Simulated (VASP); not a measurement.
Write the native input for VASP 6.6.1 that does the following.

```yaml
Task: relaxation of cell and atoms
Functional: PBE
Potentials_or_basis: VASP PAW PBE potentials, release 64 (Si, Sb, Se)
Cutoff: 500 eV
k_mesh: 4 × 4 × 2
Occupations: gaussian, width 0.2 eV
Spin: no spin polarisation
Dipole_correction: no
Further_INCAR_settings: ALGO = Normal; EDIFF = 1e-07; IBRION = 2; EDIFFG = -0.08; NSW = 36; ISIF = 3
```

The structure of SiSbSe lies in POSCAR:

```
SiSbSe
1.0
    4.6750094700      0.0000000000      0.0000000000
   -2.3375047400      4.0486769700      0.0000000000
    0.0000000000      0.0000000000      7.5508284500
Si Sb Se
2 2 2
Direct
    0.3333333300      0.6666666700      0.2969999900
    0.3333333300      0.6666666700      0.7030000100
    0.6666666700      0.3333333300      0.2158000000
    0.6666666700      0.3333333300      0.7842000000
    0.0000000000      0.0000000000      0.5000000000
    0.0000000000      0.0000000000      0.0000000000
```

The cell was generated, and may not be a known phase.

These files were run (other wordings do the same):

INCAR

```
SYSTEM = SiSbSe
ALGO = Normal ; EDIFF = 1E-7
EDIFFG = -0.08 ; ENCUT = 500
GGA = PE ; GGA_COMPAT = .False.
IBRION = 2 ; ISIF = 3
ISMEAR = 0 ; LASPH = .True.
LCHARG = .False. ; LREAL = .False.
LWAVE = .False. ; NELM = 120
NELMIN = 4 ; NSW = 36
PREC = Accurate ; SIGMA = 0.2
```

KPOINTS

```
k-points
0
Gamma
  4 4 2
  0 0 0
```

Potentials or basis: VASP PAW PBE potentials, release 64 (Si, Sb, Se).

Launch:

```console
$ cat potpaw_PBE.64/Si/POTCAR potpaw_PBE.64/Sb/POTCAR potpaw_PBE.64/Se/POTCAR > POTCAR
$ mpirun -np 1 vasp_std > vasp.out
```

Results of the run:

```yaml
Relaxed_volume: 22.77 Å³/atom
Relaxed_cell: a = 4.509 Å, b = 4.509 Å, c = 7.761 Å, α = 90.00°, β = 90.00°, γ = 120.00°
Space_group_after_relaxing_to_0.1_Å: P-6m2 (No. 187)
Energy_gained_by_relaxing: 121.7 meV/atom
Ionic_steps: 11
Pressure_after_relaxing: 0.3 GPa
Largest_force_after_relaxing: 0.078 eV/Å
Band_gap_on_the_k_mesh: zero (bands 15 and 16 overlap by 1.75 eV)
```

Caveat: the k points lie up to 0.40 Å⁻¹ apart in the final cell, too coarse for converged energies and pressures of a metal; spin-orbit coupling is left out, which moves the levels of the heavy elements; the relaxation stopped at a loose force limit of 0.08 eV/Å, so its end isn't a converged minimum.

Wall time 3.6 min on 1 thread of Intel(R) Xeon(R) Processor (Emerald Rapids) (shared host), peak memory 0.27 GiB.
